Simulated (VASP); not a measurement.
Here is a VASP 6.6.1 calculation.

The input POSCAR:

```
Sn
1.0
   -2.9442169074      2.9442169074      1.6269647490
    2.9442169074     -2.9442169074      1.6269647490
    2.9442169074      2.9442169074     -1.6269647490
Sn
2
Direct
    0.7500000000      0.2500000000      0.5000000000
    0.0000000000      0.0000000000      0.0000000000
```

The input INCAR.step1:

```
SYSTEM = Sn
PREC = Accurate
ENCUT = 520
ISMEAR = 0
SIGMA = 0.05
LREAL = .False.
LASPH = .True.
NELM = 100
NBANDS = 21
GGA = PE
ALGO = Normal
EDIFF = 1E-4
LWAVE = .True.
LCHARG = .False.
```

INCAR.step2

```
SYSTEM = Sn
PREC = Accurate
ENCUT = 520
EDIFF = 1E-6
ISMEAR = 0
SIGMA = 0.05
LREAL = .False.
LASPH = .True.
NELM = 100
ALGO = Normal
ISIF = 2
LWAVE = .False.
LCHARG = .False.
METAGGA = R2SCAN
LMIXTAU = .True.
NBANDS = 21
ISTART = 1
```

File KPOINTS:

```
Automatic mesh
0
Gamma
  14 14 14
  0 0 0
```

Potentials or basis: VASP PAW PBE potentials, release 64 (Sn_d).

Launch:

```console
$ cat potpaw_PBE.64/Sn_d/POTCAR > POTCAR
$ cp INCAR.step1 INCAR
$ mpirun -np 1 vasp_std > vasp.out
$ cp INCAR.step2 INCAR
$ mpirun -np 1 vasp_std > vasp.out
```

Q: Predict the pressure.

A: -1.2 GPa.

Q: Estimate the band gap on the k mesh.

A: Zero (bands 14 and 15 overlap by 4.09 eV).

Stress tensor (GPa, compression positive):
```
-1.11  0.00  0.00
 0.00 -1.11  0.00
 0.00  0.00 -1.25
```

Caveat: the PAW data sets were made with another functional, which shifts forces and pressure a little; spin-orbit coupling is left out, which moves the levels of the heavy elements.

Run time: the r2SCAN single point behind this (2 atoms in its input) took 11 min (wall time) on one MPI rank of AMD EPYC 9R45 (Zen 5). The host was shared, so the time is rough.
